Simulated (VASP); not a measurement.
# SnO2 (R-3m) in VASP: a series of runs

The runs below take SnO2 through single point, with r2SCAN.

Program: VASP 6.6.1. These are calculated values, not measurements. Logs are shortened: lines on timing, memory, paths and dates and some standing lists are left out, and cuts for length are marked.

### 1 The cell of the first run

The structure is trigonal, space group R-3m (No. 166). The conventional cell has a = 3.123 Å, b = 3.123 Å, c = 13.905 Å, α = 90.00°, β = 90.00°, γ = 120.00°. Within 2.7 Å of Sn (site symmetry -3m) lie 6 O at 2.05 Å. O (site symmetry 3m) has 3 Sn at 2.05 Å and 3 O at 2.66 Å within 2.7 Å.

### 2 Single point, r2SCAN

Contents of POSCAR:

```
SnO2
1.0
    1.5612862027      0.9014090045      4.6349211758
   -1.5612862027      0.9014090045      4.6349211758
    0.0000000000     -1.8028180090      4.6349211758
Sn O
1 2
Direct
    0.5000000000      0.5000000000      0.5000000000
    0.2371700000      0.2371700000      0.2371700000
    0.7628300000      0.7628300000      0.7628300000
```

Contents of INCAR.step1:

```
SYSTEM = SnO2
ALGO = Normal ; EDIFF = 1E-4
ENCUT = 520 ; GGA = PE
ISMEAR = 0 ; LASPH = .TRUE.
LCHARG = .FALSE. ; LREAL = .FALSE.
LWAVE = .TRUE. ; NBANDS = 20
NELM = 60 ; PREC = Accurate
SIGMA = 0.01
```

Contents of INCAR.step2:

```
SYSTEM = SnO2
ALGO = Normal ; EDIFF = 1E-7
ENCUT = 520 ; ISIF = 2
ISMEAR = 0 ; ISTART = 1
LASPH = .TRUE. ; LCHARG = .FALSE.
LMIXTAU = .TRUE. ; LREAL = .FALSE.
LWAVE = .FALSE. ; METAGGA = R2SCAN
NBANDS = 20 ; NELM = 60
PREC = Accurate ; SIGMA = 0.01
```

Contents of KPOINTS:

```
k-points
0
G
  8 8 8
  0 0 0
```

Potentials or basis: VASP PAW PBE potentials, release 64 (Sn_d, O).

On the command line:

```
> cat potpaw_PBE.64/Sn_d/POTCAR potpaw_PBE.64/O/POTCAR > POTCAR
> cp INCAR.step1 INCAR
> mpirun -np 1 vasp_std > vasp.out
> cp INCAR.step2 INCAR
> mpirun -np 1 vasp_std > vasp.out
```

OUTCAR:

```text
SYSTEM = SnO2
   EDIFF = 1E-7
   ENCUT = 520
   ISIF = 2
   ISMEAR = 0
   ISTART = 1
   LASPH = .TRUE.
   LREAL = .FALSE.
   METAGGA = R2SCAN
   NELM = 60
   PREC = Accurate

 ion  position               nearest neighbor table
   1  0.500  0.500  0.500-   2 2.05   3 2.05   2 2.05   2 2.05   3 2.05   3 2.05
   2  0.237  0.237  0.237-   1 2.05   1 2.05   1 2.05
   3  0.763  0.763  0.763-   1 2.05   1 2.05   1 2.05

  LATTYP: Found a trigonal (rhomboedric) cell.
 ALAT       =     4.9731928483
 COS(alpha) =     0.8028828377

  Lattice vectors:

 A1 = (   1.5612862027,   0.9014090045,   4.6349211758)
 A2 = (  -1.5612862027,   0.9014090045,   4.6349211758)
 A3 = (   0.0000000000,  -1.8028180090,   4.6349211758)

Analysis of symmetry for initial positions (statically):
=====================================================================
 Subroutine PRICEL returns:
 Original cell was already a primitive cell.

 Routine SETGRP: Setting up the symmetry group for a
 trigonal (rhombohedral) supercell.

 Subroutine GETGRP returns: Found 12 space group operations
 (whereof 12 operations were pure point group operations)
 out of a pool of 12 trial point group operations.

The static configuration has the point symmetry D_3d.

Analysis of symmetry for dynamics (positions and initial velocities):
=====================================================================
 Subroutine PRICEL returns:
 Original cell was already a primitive cell.

 Routine SETGRP: Setting up the symmetry group for a
 trigonal (rhombohedral) supercell.

 Subroutine GETGRP returns: Found 12 space group operations
 (whereof 12 operations were pure point group operations)
 out of a pool of 12 trial point group operations.

The dynamic configuration has the point symmetry D_3d.

 Subroutine INISYM returns: Found 12 space group operations
 (whereof 12 operations are pure point group operations),
 and found     1 'primitive' translations

----------------------------------------------------------------------------------------

                                     Primitive cell

  volume of cell :      39.1379

  direct lattice vectors                    reciprocal lattice vectors
     1.561286203  0.901409005  4.634921176     0.320248779  0.184895720  0.071917800
    -1.561286203  0.901409005  4.634921176    -0.320248779  0.184895720  0.071917800
     0.000000000 -1.802818009  4.634921176     0.000000000 -0.369791439  0.071917800

  length of vectors
     4.973192848  4.973192848  4.973192846     0.376719893  0.376719893  0.376719894

  position of ions in fractional coordinates (direct lattice)
     0.500000000  0.500000000  0.500000000
     0.237170000  0.237170000  0.237170000
     0.762830000  0.762830000  0.762830000

  ion indices of the primitive-cell ions
   primitive index   ion index
                 1           1
                 2           2
                 3           3

----------------------------------------------------------------------------------------

 KPOINTS: k-points

Automatic generation of k-mesh.
 Grid dimensions read from file:
 generate k-points for:    8    8    8

 Generating k-lattice:

  Cartesian coordinates                     Fractional coordinates (reciprocal lattice)
     0.040031097  0.023111965  0.008989725     0.125000000 -0.000000000  0.000000000
    -0.040031097  0.023111965  0.008989725    -0.000000000  0.125000000  0.000000000
     0.000000000 -0.046223930  0.008989725     0.000000000  0.000000000  0.125000000

  Length of vectors
     0.047089987  0.047089987  0.047089987

  Shift w.r.t. Gamma in fractional coordinates (k-lattice)
     0.000000000  0.000000000  0.000000000

 Subroutine IBZKPT returns following result:
 ===========================================

 Found     65 irreducible k-points:

 Following reciprocal coordinates:
            Coordinates               Weight
  0.000000  0.000000  0.000000      1.000000
  0.125000  0.000000 -0.000000      6.000000
  0.250000  0.000000 -0.000000      6.000000
  0.375000  0.000000  0.000000      6.000000
  0.500000  0.000000 -0.000000      3.000000
  0.125000  0.125000 -0.000000      6.000000
[... 16 lines left out ...]
  0.250000  0.125000  0.125000      6.000000
  0.375000  0.125000  0.125000      6.000000
 [... further k-points ...]
   k-points           NKPTS =     65   k-points in BZ     NKDIM =     65   number of bands    NBANDS=     20
   number of dos      NEDOS =    301   number of ions     NIONS =      3
   total plane-waves  NPLWV =  64000
   dimension x,y,z NGX =    40 NGY =   40 NGZ =   40
   dimension x,y,z NGXF=    80 NGYF=   80 NGZF=   80
   ions per type =               1   2
   NGX,Y,Z   is equivalent  to a cutoff of  13.37, 13.37, 13.37 a.u.
   NGXF,Y,Z  is equivalent  to a cutoff of  26.74, 26.74, 26.74 a.u.
 SYSTEM =  SnO2
   PREC   = accura    normal or accurate (medium, high low for compatibility)
   ISTART =      1    job   : 0-new  1-cont  2-samecut
   ICHARG =      0    charge: 1-file 2-atom 10-const
   ISPIN  =      1    spin polarized calculation?
   LNONCOLLINEAR =      F non collinear calculations
   LSORBIT =      F    spin-orbit coupling
   LASPH  =      T    aspherical Exc in radial PAW
   ENCUT  =  520.0 eV  38.22 Ry    6.18 a.u.   9.25  9.25  9.25*2*pi/ulx,y,z
   NELM   =     60;   NELMIN=  2; NELMDL=  0     # of ELM steps
   EDIFF  = 0.1E-06   stopping-criterion for ELM
   LREAL  =      F    real-space projection
   EDIFFG = 0.1E-05   stopping-criterion for IOM
   NSW    =      0    number of steps for IOM
   IBRION =     -1    ionic relax: 0-MD 1-quasi-New 2-CG
   NFREE  =      0    steps in history (QN), initial steepest desc. (CG)
   ISIF   =      2    stress and relaxation
   ISYM   =      2    0-nonsym 1-usesym 2-fastsym
   POTIM  = 0.5000    time-step for ionic-motion
   TEBEG  =    0.0;   TEEND  =   0.0 temperature during run
   PSTRESS=    0.0 pullay stress
   NELECT =      26.0000    total number of electrons
   NUPDOWN=      -1.0000    fix difference up-down
   EMIN   =  10.00;   EMAX   =-10.00  energy-range for DOS
   EFERMI =   0.00;   METHOD = LEGACY
   ISMEAR =     0;   SIGMA  =   0.01  broadening in eV -4-tet -1-fermi 0-gaus
   EFERMI_NEDOS =   21; number of points for ismear=-14 and -15
   IALGO  =     38    algorithm
   IMIX   =      4    mixing-type and parameters
     AMIX     =   0.40;   BMIX     =  1.00
     AMIX_MAG =   1.60;   BMIX_MAG =  1.00
  volume/ion in A,a.u.               =      13.05        88.04
  Fermi-wavevector in a.u.,A,eV,Ry     =   1.428455  2.699389 27.762472  2.040484
  Thomas-Fermi vector in A             =   2.548515
   LORBIT       =      0    0 simple, 1 ext, 2 COOP (PROOUT), +10 PAW based schemes
   METAGGA = R2SCAN    functional components
   LHFCALC =     F    Hartree Fock is set to
   AEXX    =    0.0000 exact exchange contribution
   IVDW    =     0    specifies the selected vdW correction
   LEPSILON=     F    determine dielectric tensor
   LRPA    =     F    only Hartree local field effects (RPA)
 non-spin polarized calculation
 Gauss-broadening in eV      SIGMA  =   0.01
  energy-cutoff  :      520.00
  volume of cell :       39.14
 maximum number of plane-waves:      1074
 NGX is ok and might be reduce to    40

 number of electron      25.9999997 magnetization

 Free energy of the ion-electron system (eV)
  ---------------------------------------------------
  ext. energy  EPLUGINS =         0.00000000
  ---------------------------------------------------
  free energy    TOTEN  =       -41.55355080 eV

  energy without entropy =      -41.55355080  energy(sigma->0) =      -41.55355080

 E-fermi :   4.0052     XC(G=0): -11.2674

 val. band max:        3.9434366490   @ k =   0.5000   0.5000  -0.0000
 cond. band min:       7.1938101091   @ k =   0.0000   0.0000   0.0000
 fundamental gap:      3.2503734601
 Fermi energy:         4.0051963830

 k-point     1 :       0.0000    0.0000    0.0000
  band No.  band energies     occupation
      1     -16.8209      2.00000
      2     -16.2354      2.00000
      3     -16.2354      2.00000
      4     -15.8894      2.00000
      5     -15.8894      2.00000
      6     -15.1330      2.00000
[... 12 lines left out ...]
     19      22.7056      0.00000
     20      22.9440      0.00000

 k-point     2 :       0.1250    0.0000   -0.0000
  band No.  band energies     occupation
      1     -16.7061      2.00000
      2     -16.4584      2.00000
      3     -16.1923      2.00000
      4     -15.9357      2.00000
      5     -15.8899      2.00000
      6     -15.0724      2.00000
[... 12 lines left out ...]
     19      20.3628      0.00000
     20      22.9954      0.00000

 k-point     3 :       0.2500    0.0000   -0.0000
  band No.  band energies     occupation
      1     -17.0402      2.00000
      2     -16.2828      2.00000
      3     -16.1099      2.00000
      4     -15.9834      2.00000
      5     -15.8662      2.00000
      6     -14.8479      2.00000
[... 12 lines left out ...]
     19      18.8301      0.00000
     20      22.6721      0.00000

 k-point     4 :       0.3750    0.0000    0.0000
  band No.  band energies     occupation
      1     -17.4257      2.00000
      2     -16.1045      2.00000
      3     -16.0758      2.00000
      4     -15.9122      2.00000
      5     -15.7898      2.00000
      6     -14.4559      2.00000
[... 12 lines left out ...]
     19      18.9304      0.00000
     20      20.2261      0.00000

 k-point     5 :       0.5000    0.0000   -0.0000
  band No.  band energies     occupation
      1     -17.5663      2.00000
      2     -16.1053      2.00000
      3     -16.0736      2.00000
      4     -15.8301      2.00000
      5     -15.7449      2.00000
      6     -14.2189      2.00000
[... 12 lines left out ...]
     19      18.9130      0.00000
     20      19.1059      0.00000

 k-point     6 :       0.1250    0.1250   -0.0000
  band No.  band energies     occupation
      1     -16.7032      2.00000
      2     -16.4602      2.00000
      3     -16.1922      2.00000
      4     -15.9357      2.00000
      5     -15.8898      2.00000
      6     -15.0701      2.00000
[... 12 lines left out ...]
     19      20.2360      0.00000
     20      23.0585      0.00000

 k-point     7 :       0.2500    0.1250    0.0000
  band No.  band energies     occupation
      1     -16.8148      2.00000
      2     -16.5483      2.00000
      3     -16.0793      2.00000
      4     -15.9731      2.00000
      5     -15.8807      2.00000
      6     -14.8812      2.00000
[... 12 lines left out ...]
     19      19.2175      0.00000
     20      22.2486      0.00000
[... 277 lines left out ...]
 k-point    20 :      -0.3750    0.3750    0.0000
  band No.  band energies     occupation
      1     -17.2436      2.00000
      2     -16.8021      2.00000
      3     -15.9933      2.00000
      4     -15.8873      2.00000
      5     -15.8543      2.00000
      6     -13.0279      2.00000
[... 12 lines left out ...]
     19      19.1561      0.00000
     20      22.2395      0.00000

 k-point    21 :       0.5000    0.5000   -0.0000
  band No.  band energies     occupation
      1     -17.5607      2.00000
      2     -16.1049      2.00000
      3     -16.0723      2.00000
      4     -15.8290      2.00000
      5     -15.7448      2.00000
      6     -14.2543      2.00000
[... 12 lines left out ...]
     19      18.9645      0.00000
     20      22.5077      0.00000

 k-point    22 :       0.1250    0.1250    0.1250
  band No.  band energies     occupation
      1     -16.8182      2.00000
      2     -16.2354      2.00000
      3     -16.2354      2.00000
      4     -15.8894      2.00000
      5     -15.8894      2.00000
      6     -15.1186      2.00000
[... 12 lines left out ...]
     19      22.5523      0.00000
     20      22.9853      0.00000

 k-point    23 :       0.2500    0.1250    0.1250
  band No.  band energies     occupation
      1     -16.7050      2.00000
      2     -16.4585      2.00000
      3     -16.1922      2.00000
      4     -15.9360      2.00000
      5     -15.8899      2.00000
      6     -15.0461      2.00000
[... 12 lines left out ...]
     19      20.3688      0.00000
     20      23.0533      0.00000

 k-point    24 :       0.3750    0.1250    0.1250
  band No.  band energies     occupation
      1     -17.0447      2.00000
      2     -16.2827      2.00000
      3     -16.1097      2.00000
      4     -15.9837      2.00000
      5     -15.8663      2.00000
      6     -14.8112      2.00000
[... 12 lines left out ...]
     19      18.8047      0.00000
     20      21.8906      0.00000

 [... further k-points ...]
[... 5 lines left out ...]
  --------------------------------------------------------------------------------------
  -------------------------------------------------------------------------------------
  Total        4.0273347      4.0273346      1.2988783      0.0000000      0.0000000     -0.0000000
  in kB      164.8656901    164.8656883     53.1717590      0.0000000      0.0000000     -0.0000000
  external PRESSURE =     127.6343791 kB  Pullay stress =       0.0000000 kB

 VOLUME and BASIS-vectors are now :
 -----------------------------------------------------------------------------
  energy-cutoff  :      520.00
  volume of cell :       39.14
      direct lattice vectors                 reciprocal lattice vectors
     1.561286203  0.901409005  4.634921176     0.320248779  0.184895720  0.071917800
    -1.561286203  0.901409005  4.634921176    -0.320248779  0.184895720  0.071917800
     0.000000000 -1.802818009  4.634921176     0.000000000 -0.369791439  0.071917800

 POSITION                                       TOTAL-FORCE (eV/Angst)
 -----------------------------------------------------------------------------------
      0.00000      0.00000      6.95238        -0.000000     -0.000000      0.000000
      0.00000      0.00000      3.29779         0.000000      0.000000      0.787774
      0.00000      0.00000     10.60697         0.000000      0.000000     -0.787774
 -----------------------------------------------------------------------------------
    total drift:                               -0.000000      0.000000      0.000000

  FREE ENERGIE OF THE ION-ELECTRON SYSTEM (eV)
  ---------------------------------------------------
  free  energy   TOTEN  =       -41.5535508031 eV

  energy  without entropy=      -41.5535508031  energy(sigma->0) =      -41.55355080
```

Wall time 7.6 min (1 thread of Intel Xeon Platinum 8559C (Emerald Rapids), shared host); peak memory 0.28 GiB.

What came out:

```yaml
Free_energy: -41.5536 eV
Pressure: 12.8 GPa
Largest_force: 0.788 eV/Å
Band_gap_on_the_k_mesh: 3.25 eV (least direct gap 3.47 eV)
```

Forces on the atoms (eV/Å):
```
Sn   0.000  0.000  0.000
O    0.000  0.000  0.788
O    0.000  0.000 -0.788
```

Levels at points of the mesh, in eV from the valence-band top:
```
           k point  band 9  band 10  band 11  band 12  band 13  band 14  band 15  band 16  band 17  band 18
(0.00, 0.00, 0.00)   -1.39    -1.39    -0.85    -0.85    -0.22     3.25     7.02    13.02    13.02    13.33
(0.50, 0.00, 0.00)   -4.56    -3.26    -1.66    -0.65    -0.54     7.15     9.22    11.68    13.87    14.75
(0.50, 0.50, 0.00)   -4.85    -3.37    -1.28    -0.37     0.00     6.75     8.30    12.58    12.76    13.86
(0.50, 0.50, 0.50)   -1.58    -1.46    -1.46    -0.80    -0.80     4.64     7.00    13.22    13.27    13.27
```

Caveat: the stress differs along the axes, from 5 to 16 GPa; the PAW data sets were made with another functional, which shifts forces and pressure a little; spin-orbit coupling is left out, which moves the levels of the heavy elements.

### 3 Single point, r2SCAN

This run uses another cell than the first one, of 13.41 Å³/atom.

Contents of POSCAR:

```
SnO2
1.0
    1.5756107294      0.9096792739      4.6774457638
   -1.5756107294      0.9096792739      4.6774457638
    0.0000000000     -1.8193585477      4.6774457638
Sn O
1 2
Direct
    0.5000000000      0.5000000000      0.5000000000
    0.2371700000      0.2371700000      0.2371700000
    0.7628300000      0.7628300000      0.7628300000
```

Contents of INCAR.step1:

```
SYSTEM = SnO2
PREC     = Accurate       ! precision mode
ENCUT    = 520            ! plane-wave cutoff, eV
ISMEAR   = 0              ! smearing method
SIGMA    = 0.01           ! smearing width, eV
LREAL    = .FALSE.        ! projectors in reciprocal space
LASPH    = .TRUE.         ! aspherical terms in the spheres
NELM     = 100            ! most SCF steps
NBANDS   = 20             ! bands
GGA      = PE             ! functional
ALGO     = Normal         ! electronic algorithm
EDIFF    = 1E-4           ! SCF threshold, eV
LWAVE    = .TRUE.         ! write WAVECAR
LCHARG   = .FALSE.        ! write CHGCAR
```

Contents of INCAR.step2:

```
SYSTEM = SnO2
PREC     = Accurate       ! precision mode
ENCUT    = 520            ! plane-wave cutoff, eV
EDIFF    = 1E-7           ! SCF threshold, eV
ISMEAR   = 0              ! smearing method
SIGMA    = 0.01           ! smearing width, eV
LREAL    = .FALSE.        ! projectors in reciprocal space
LASPH    = .TRUE.         ! aspherical terms in the spheres
NELM     = 100            ! most SCF steps
ALGO     = Normal         ! electronic algorithm
ISIF     = 2              ! what is computed and relaxed
LWAVE    = .FALSE.        ! write WAVECAR
LCHARG   = .TRUE.         ! write CHGCAR
METAGGA  = R2SCAN         ! meta-GGA
LMIXTAU  = .TRUE.       
LELF     = .TRUE.         ! ELF
LVHAR    = .TRUE.       
NBANDS   = 20             ! bands
ISTART   = 1
```

Contents of KPOINTS:

```
regular mesh
0
G
  8 8 8
  0 0 0
```

Potentials or basis: VASP PAW PBE potentials, release 64 (Sn_d, O).

On the command line:

```
> cat potpaw_PBE.64/Sn_d/POTCAR potpaw_PBE.64/O/POTCAR > POTCAR
> cp INCAR.step1 INCAR
> mpirun -np 1 vasp_std > vasp.out
> cp INCAR.step2 INCAR
> mpirun -np 1 vasp_std > vasp.out
```

Wall time 8.1 min (1 thread of Intel Xeon Platinum 8559C (Emerald Rapids), shared host); peak memory 0.28 GiB.

The run converged. Its results:

```
Free energy            : -41.6217 eV
Pressure               : 6.9 GPa
Largest force          : 0.392 eV/Å
Band gap on the k mesh : 3.03 eV (least direct gap 3.21 eV)
```

Forces in eV/Å, atoms in the order of the input:
```
Sn   0.000  0.000  0.000
O    0.000  0.000  0.392
O    0.000  0.000 -0.392
```

Stress tensor (GPa, compression positive):
```
9.41 0.00 0.00
0.00 9.41 0.00
0.00 0.00 1.89
```

Levels at points of the mesh, in eV from the valence-band top:
```
           k point  band 9  band 10  band 11  band 12  band 13  band 14  band 15  band 16  band 17  band 18
(0.00, 0.00, 0.00)   -1.35    -1.35    -0.86    -0.86    -0.18     3.03     6.87    12.74    12.74    13.08
(0.50, 0.00, 0.00)   -4.44    -3.17    -1.60    -0.62    -0.54     6.84     9.03    11.48    13.68    14.54
(0.50, 0.50, 0.00)   -4.71    -3.27    -1.23    -0.38     0.00     6.48     8.14    12.42    12.48    13.72
(0.50, 0.50, 0.50)   -1.48    -1.42    -1.42    -0.80    -0.80     4.38     6.82    12.98    12.98    13.13
```

Caveat: the stress differs along the axes, from 2 to 9 GPa; the PAW data sets were made with another functional, which shifts forces and pressure a little; spin-orbit coupling is left out, which moves the levels of the heavy elements.

(Part 1 of 2 ends here.)
